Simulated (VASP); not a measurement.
A run of VASP 6.6.1 is set up as follows.

The input INCAR:

```
SYSTEM = LiSi16
  PREC = Accurate
  ENCUT = 520
  EDIFF = 1E-6
  ISMEAR = 0
  SIGMA = 0.02
  LREAL = Auto
  LASPH = .True.
  NELM = 150
  ALGO = Normal
  ISIF = 2
  LWAVE = .False.
  LCHARG = .False.
  ISPIN = 2
  MAGMOM = 0 0 0 0 0 0 0 0 0 0 0 0 0 0 0 0 1
  LORBIT = 11
  GGA = PE
  IBRION = 2
  NSW = 80
  EDIFFG = -0.03
  KPAR = 2
```

The input KPOINTS:

```
regular mesh
0
Gamma
  2 2 2
  0 0 0
```

POSCAR

```
LiSi16
1.0
    0.0000000000      5.4300000000      5.4300000000
    5.4300000000      0.0000000000      5.4300000000
    5.4300000000      5.4300000000      0.0000000000
Si Li
16 1
Direct
    0.0000000000      0.0000000000      0.0000000000
    0.1250000000      0.1250000000      0.1250000000
    0.0000000000      0.0000000000      0.5000000000
    0.1250000000      0.1250000000      0.6250000000
    0.0000000000      0.5000000000      0.0000000000
    0.1250000000      0.6250000000      0.1250000000
    0.0000000000      0.5000000000      0.5000000000
    0.1250000000      0.6250000000      0.6250000000
    0.5000000000      0.0000000000      0.0000000000
    0.6250000000      0.1250000000      0.1250000000
    0.5000000000      0.0000000000      0.5000000000
    0.6250000000      0.1250000000      0.6250000000
    0.5000000000      0.5000000000      0.0000000000
    0.6250000000      0.6250000000      0.1250000000
    0.5000000000      0.5000000000      0.5000000000
    0.6250000000      0.6250000000      0.6250000000
    1.2539943100      0.2525720700      0.2427459200
```

Potentials or basis: VASP PAW PBE potentials, release 64 (Si, Li_sv).

Command:

```bash
$ cat potpaw_PBE.64/Si/POTCAR potpaw_PBE.64/Li_sv/POTCAR > POTCAR
$ mpirun -np 4 vasp_std > vasp.out
```

**Question.** Predict the energy gained by relaxing.

**Answer.** 7.9 meV/atom.

**Question.** Estimate the net moment.

**Answer.** -0.25 μB per cell.

Forces in eV/Å, atoms in the order of the input:
```
Si   0.010  0.006 -0.012
Si  -0.012 -0.011 -0.006
Si   0.001  0.003  0.001
Si   0.008  0.009 -0.007
Si  -0.005  0.000  0.004
Si   0.007 -0.010  0.010
Si  -0.002  0.003  0.000
Si   0.000 -0.004  0.001
Si   0.000 -0.005  0.002
Si  -0.012  0.009  0.012
Si   0.003 -0.002 -0.002
Si  -0.003 -0.001  0.003
Si  -0.002 -0.004  0.002
Si   0.008  0.009 -0.009
Si  -0.007 -0.004  0.009
Si  -0.004 -0.003  0.000
Li   0.008  0.006 -0.010
```

Caveat: the k points lie up to 0.50 Å⁻¹ apart.

Cost: the PBE relaxation behind this (17 atoms in its input) needed 9.4 min of wall time on 4 MPI ranks of Intel Xeon Platinum 8488C (Sapphire Rapids). The host was shared, so the time is rough.
